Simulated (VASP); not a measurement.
# Be5Te2 (P3m1) in VASP: single point with PBE

Aim: the single point of Be5Te2 with PBE.

Program: VASP 6.6.1. These are calculated values, not measurements. Logs are shortened: lines on timing, memory, paths and dates and some standing lists are left out, and cuts for length are marked.

## (1) The cell of the first run

Symmetry: P3m1, No. 156, trigonal system. The conventional cell has a = 3.828 Å, b = 3.828 Å, c = 9.215 Å, α = 90.00°, β = 90.00°, γ = 120.00°. Within 2.9 Å of Be (site symmetry 3m) lie 7 Be at 2.19 to 2.26 Å. Within 2.9 Å of Be (site symmetry 3m) lie 4 Be at 2.19 to 2.81 Å and 3 Te at 2.44 Å. Be (site symmetry 3m) has 9 Be at 2.25 to 2.81 Å and 1 Te at 2.77 Å within 3.0 Å. Within 2.9 Å of Be (site symmetry 3m) lie 6 Be at 2.21 to 2.25 Å and 1 Te at 2.65 Å. Within 3.1 Å of Be (site symmetry 3m) lie 4 Te at 2.38 to 2.50 Å. Within 3.1 Å of Te (site symmetry 3m) lie 4 Be at 2.38 to 2.65 Å. Within 3.2 Å of Te (site symmetry 3m) lie 5 Be at 2.44 to 2.77 Å.

## (2) Single point, PBE

The input, INCAR:

```
SYSTEM = Be5Te2
PREC = Accurate
ENCUT = 600
EDIFF = 1E-6
ISMEAR = 0
SIGMA = 0.1
LREAL = .FALSE.
LASPH = .TRUE.
NELM = 120
ALGO = Normal
ISIF = 2
LWAVE = .FALSE.
LCHARG = .TRUE.
GGA = PE
LELF = .TRUE.
LVHAR = .TRUE.
NBANDS = 20
GGA_COMPAT = .FALSE.
```

The input, KPOINTS:

```
Automatic mesh
0
G
  6 6 2
  0 0 0
```

The input, POSCAR:

```
Be5Te2
1.0
    3.8279416791      0.0000000000      0.0000000000
   -1.9139708396      3.3150947383      0.0000000000
    0.0000000000      0.0000000000      9.2147960111
Be Te
5 2
Direct
    0.0000000000      0.0000000000      0.0004504245
    0.0000000000      0.0000000000      0.7622835380
    0.6666666667      0.3333333333      0.9506048386
    0.3333333333      0.6666666667      0.9952019489
    0.6666666667      0.3333333333      0.3786650930
    0.3333333333      0.6666666667      0.2827293628
    0.6666666667      0.3333333333      0.6500647943
```

Potentials or basis: VASP PAW PBE potentials, release 64 (Be, Te).

Run with:

```console
$ cat potpaw_PBE.64/Be/POTCAR potpaw_PBE.64/Te/POTCAR > POTCAR
$ mpirun -np 1 vasp_std > vasp.out
```

OUTCAR:

```text
SYSTEM = Be5Te2
   PREC = Accurate
   ENCUT = 600
   EDIFF = 1E-6
   ISMEAR = 0
   LREAL = .FALSE.
   LASPH = .TRUE.
   NELM = 120
   ISIF = 2
   GGA = PE

 ion  position               nearest neighbor table
   1  0.000  0.000  0.000-   2 2.19   4 2.21   4 2.21   4 2.21   3 2.26   3 2.26   3 2.26
   2  0.000  0.000  0.762-   1 2.19   7 2.44   7 2.44   7 2.44
   3  0.667  0.333  0.951-   4 2.25   4 2.25   4 2.25   1 2.26   1 2.26   1 2.26   7 2.77
   4  0.333  0.667  0.995-   1 2.21   1 2.21   1 2.21   3 2.25   3 2.25   3 2.25   6 2.65
   5  0.667  0.333  0.379-   6 2.38   6 2.38   6 2.38   7 2.50
   6  0.333  0.667  0.283-   5 2.38   5 2.38   5 2.38   4 2.65
   7  0.667  0.333  0.650-   2 2.44   2 2.44   2 2.44   5 2.50   3 2.77

  LATTYP: Found a hexagonal cell.
 ALAT       =     3.8279416791
 C/A-ratio  =     2.4072456645

  Lattice vectors:

 A1 = (   3.8279416791,   0.0000000000,   0.0000000000)
 A2 = (  -1.9139708396,   3.3150947383,   0.0000000000)
 A3 = (   0.0000000000,   0.0000000000,   9.2147960111)

Analysis of symmetry for initial positions (statically):
=====================================================================
 Subroutine PRICEL returns:
 Original cell was already a primitive cell.

 Routine SETGRP: Setting up the symmetry group for a
 hexagonal supercell.

 Subroutine GETGRP returns: Found  6 space group operations
 (whereof  6 operations were pure point group operations)
 out of a pool of 24 trial point group operations.

The static configuration has the point symmetry C_3v.

Analysis of symmetry for dynamics (positions and initial velocities):
=====================================================================
 Subroutine PRICEL returns:
 Original cell was already a primitive cell.

 Routine SETGRP: Setting up the symmetry group for a
 hexagonal supercell.

 Subroutine GETGRP returns: Found  6 space group operations
 (whereof  6 operations were pure point group operations)
 out of a pool of 24 trial point group operations.

The dynamic configuration has the point symmetry C_3v.

 Subroutine INISYM returns: Found  6 space group operations
 (whereof  6 operations are pure point group operations),
 and found     1 'primitive' translations

----------------------------------------------------------------------------------------

                                     Primitive cell

  volume of cell :     116.9357

  direct lattice vectors                    reciprocal lattice vectors
     3.827941679  0.000000000  0.000000000     0.261237000  0.150825252  0.000000000
    -1.913970840  3.315094738  0.000000000     0.000000000  0.301650504  0.000000000
     0.000000000  0.000000000  9.214796011     0.000000000  0.000000000  0.108521122

  length of vectors
     3.827941679  3.827941679  9.214796011     0.301650504  0.301650504  0.108521122

  position of ions in fractional coordinates (direct lattice)
     0.000000000  0.000000000  0.000450425
     0.000000000  0.000000000  0.762283538
     0.666666667  0.333333333  0.950604839
     0.333333333  0.666666667  0.995201949
     0.666666667  0.333333333  0.378665093
     0.333333333  0.666666667  0.282729363
     0.666666667  0.333333333  0.650064794

  ion indices of the primitive-cell ions
   primitive index   ion index
                 1           1
                 2           2
                 3           3
                 4           4
                 5           5
                 6           6
                 7           7

----------------------------------------------------------------------------------------

 KPOINTS: Automatic mesh

Automatic generation of k-mesh.
 Grid dimensions read from file:
 generate k-points for:    6    6    2

 Generating k-lattice:

  Cartesian coordinates                     Fractional coordinates (reciprocal lattice)
     0.043539500  0.025137542  0.000000000     0.166666667  0.000000000  0.000000000
     0.000000000  0.050275084  0.000000000     0.000000000  0.166666667  0.000000000
     0.000000000  0.000000000  0.054260561     0.000000000  0.000000000  0.500000000

  Length of vectors
     0.050275084  0.050275084  0.054260561

  Shift w.r.t. Gamma in fractional coordinates (k-lattice)
     0.000000000  0.000000000  0.000000000

 Subroutine IBZKPT returns following result:
 ===========================================

 Found     14 irreducible k-points:

 Following reciprocal coordinates:
            Coordinates               Weight
  0.000000  0.000000  0.000000      1.000000
  0.166667  0.000000  0.000000      6.000000
  0.333333 -0.000000  0.000000      6.000000
  0.500000  0.000000  0.000000      3.000000
  0.166667  0.166667  0.000000      6.000000
  0.333333  0.166667  0.000000     12.000000
  0.333333  0.333333  0.000000      2.000000
  0.000000  0.000000  0.500000      1.000000
  0.166667  0.000000  0.500000      6.000000
  0.333333 -0.000000  0.500000      6.000000
  0.500000  0.000000  0.500000      3.000000
  0.166667  0.166667  0.500000      6.000000
  0.333333  0.166667  0.500000     12.000000
  0.333333  0.333333  0.500000      2.000000
   k-points           NKPTS =     14   k-points in BZ     NKDIM =     14   number of bands    NBANDS=     20
   number of dos      NEDOS =    301   number of ions     NIONS =      7
   total plane-waves  NPLWV =  81920
   dimension x,y,z NGX =    32 NGY =   32 NGZ =   80
   dimension x,y,z NGXF=    64 NGYF=   64 NGZF=  160
   ions per type =               5   2
   NGX,Y,Z   is equivalent  to a cutoff of  13.90, 13.90, 14.43 a.u.
   NGXF,Y,Z  is equivalent  to a cutoff of  27.79, 27.79, 28.87 a.u.
 SYSTEM =  Be5Te2
   PREC   = accura    normal or accurate (medium, high low for compatibility)
   ISTART =      0    job   : 0-new  1-cont  2-samecut
   ICHARG =      2    charge: 1-file 2-atom 10-const
   ISPIN  =      1    spin polarized calculation?
   LNONCOLLINEAR =      F non collinear calculations
   LSORBIT =      F    spin-orbit coupling
   LASPH  =      T    aspherical Exc in radial PAW
   ENCUT  =  600.0 eV  44.10 Ry    6.64 a.u.   7.65  7.65 18.40*2*pi/ulx,y,z
   NELM   =    120;   NELMIN=  2; NELMDL= -5     # of ELM steps
   EDIFF  = 0.1E-05   stopping-criterion for ELM
   LREAL  =      F    real-space projection
   EDIFFG = 0.1E-04   stopping-criterion for IOM
   NSW    =      0    number of steps for IOM
   IBRION =     -1    ionic relax: 0-MD 1-quasi-New 2-CG
   NFREE  =      0    steps in history (QN), initial steepest desc. (CG)
   ISIF   =      2    stress and relaxation
   ISYM   =      2    0-nonsym 1-usesym 2-fastsym
   POTIM  = 0.5000    time-step for ionic-motion
   TEBEG  =    0.0;   TEEND  =   0.0 temperature during run
   PSTRESS=    0.0 pullay stress
   NELECT =      22.0000    total number of electrons
   NUPDOWN=      -1.0000    fix difference up-down
   EMIN   =  10.00;   EMAX   =-10.00  energy-range for DOS
   EFERMI =   0.00;   METHOD = LEGACY
   ISMEAR =     0;   SIGMA  =   0.10  broadening in eV -4-tet -1-fermi 0-gaus
   EFERMI_NEDOS =   21; number of points for ismear=-14 and -15
   IALGO  =     38    algorithm
   IMIX   =      4    mixing-type and parameters
     AMIX     =   0.40;   BMIX     =  1.00
     AMIX_MAG =   1.60;   BMIX_MAG =  1.00
  volume/ion in A,a.u.               =      16.71       112.73
  Fermi-wavevector in a.u.,A,eV,Ry     =   0.938066  1.772688 11.972689  0.879968
  Thomas-Fermi vector in A             =   2.065240
   LORBIT       =      0    0 simple, 1 ext, 2 COOP (PROOUT), +10 PAW based schemes
   GGA     = PE    functional components
   LHFCALC =     F    Hartree Fock is set to
   AEXX    =    0.0000 exact exchange contribution
   IVDW    =     0    specifies the selected vdW correction
   LEPSILON=     F    determine dielectric tensor
   LRPA    =     F    only Hartree local field effects (RPA)
 non-spin polarized calculation
 Gauss-broadening in eV      SIGMA  =   0.10
  energy-cutoff  :      600.00
  volume of cell :      116.94
 maximum number of plane-waves:      3931
 NGX is ok and might be reduce to    32

 number of electron      22.0000000 magnetization

 Free energy of the ion-electron system (eV)
  ---------------------------------------------------
  ext. energy  EPLUGINS =         0.00000000
  ---------------------------------------------------
  free energy    TOTEN  =       -24.00113335 eV

  energy without entropy =      -23.99202271  energy(sigma->0) =      -23.99657803

 E-fermi :   5.9028     XC(G=0):  -9.3995

 val. band max:        5.7381681671   @ k =   0.3333   0.3333   0.5000
 cond. band min:       5.9296363462   @ k =   0.1667   0.1667   0.5000
 fundamental gap:      0.1914681791
 Fermi energy:         5.9028358626

 k-point     1 :       0.0000    0.0000    0.0000
  band No.  band energies     occupation
      1      -7.3546      2.00000
      2      -6.7631      2.00000
      3      -2.1881      2.00000
      4       1.2079      2.00000
      5       1.4490      2.00000
      6       4.4665      2.00000
[... 12 lines left out ...]
     19      10.2121      0.00000
     20      10.2306      0.00000

 k-point     2 :       0.1667    0.0000    0.0000
  band No.  band energies     occupation
      1      -7.0958      2.00000
      2      -6.5294      2.00000
      3      -1.9003      2.00000
      4       1.3630      2.00000
      5       1.6200      2.00000
      6       2.7856      2.00000
[... 12 lines left out ...]
     19      10.7635      0.00000
     20      11.1323      0.00000
[... 235 lines left out ...]
      3      -0.5798      2.00000
      4      -0.1000      2.00000
      5       0.7738      2.00000
      6       1.2964      2.00000
[... 12 lines left out ...]
     19      11.5527      0.00000
     20      11.9768      0.00000

 k-point    14 :       0.3333    0.3333    0.5000
  band No.  band energies     occupation
      1      -5.6741      2.00000
      2      -5.5230      2.00000
      3      -0.0799      2.00000
      4       0.0083      2.00000
      5       0.4183      2.00000
      6       0.5989      2.00000
[... 12 lines left out ...]
     19      12.3338      0.00000
     20      12.6169      0.00000

------------------------ aborting loop because EDIFF is reached ----------------------------------------

  FORCE on cell =-STRESS in cart. coord.  units (eV):
  Direction    XX          YY          ZZ          XY          YZ          ZX
  --------------------------------------------------------------------------------------
  -------------------------------------------------------------------------------------
  Total        0.0497639      0.0497639     -0.2359068     -0.0000000     -0.0000000      0.0000000
  in kB        0.6818330      0.6818330     -3.2322432     -0.0000000     -0.0000000      0.0000000
  external PRESSURE =      -0.6228591 kB  Pullay stress =       0.0000000 kB

 VOLUME and BASIS-vectors are now :
 -----------------------------------------------------------------------------
  energy-cutoff  :      600.00
  volume of cell :      116.94
      direct lattice vectors                 reciprocal lattice vectors
     3.827941679  0.000000000  0.000000000     0.261237000  0.150825252  0.000000000
    -1.913970840  3.315094738  0.000000000     0.000000000  0.301650504  0.000000000
     0.000000000  0.000000000  9.214796011     0.000000000  0.000000000  0.108521122

 POSITION                                       TOTAL-FORCE (eV/Angst)
 -----------------------------------------------------------------------------------
      0.00000      0.00000      0.00415        -0.000000     -0.000000     -0.018920
      0.00000      0.00000      7.02429        -0.000000     -0.000000      0.038117
      1.91397      1.10503      8.75963        -0.000000      0.000000     -0.036888
     -0.00000      2.21006      9.17058        -0.000000     -0.000000      0.068702
      1.91397      1.10503      3.48932        -0.000000     -0.000000      0.028093
     -0.00000      2.21006      2.60529        -0.000000      0.000000     -0.055478
      1.91397      1.10503      5.99021         0.000000     -0.000000     -0.023626
 -----------------------------------------------------------------------------------
    total drift:                               -0.000000      0.000000     -0.000246

  FREE ENERGIE OF THE ION-ELECTRON SYSTEM (eV)
  ---------------------------------------------------
  free  energy   TOTEN  =       -24.0011333511 eV

  energy  without entropy=      -23.9920227090  energy(sigma->0) =      -23.99657803
```

It took 49 s on 1 thread of Intel Xeon 8481C, shared host; peak memory 0.27 GiB.

What came out:

| Item | Value |
| --- | --- |
| Free energy | -24.0011 eV |
| Pressure | -0.1 GPa |
| Largest force | 0.069 eV/Å |
| Band gap on the k mesh | zero (bands 11 and 12 overlap by 1.71 eV) |

Forces in eV/Å, atoms in the order of the input:
```
Be   0.000  0.000 -0.019
Be   0.000  0.000  0.038
Be   0.000  0.000 -0.037
Be   0.000  0.000  0.069
Be   0.000  0.000  0.028
Te   0.000  0.000 -0.055
Te   0.000  0.000 -0.024
```

Caveat: spin-orbit coupling is left out, which moves the levels of the heavy elements.

The gap in the log of VASP goes by the Fermi energy; the results here count the filled bands.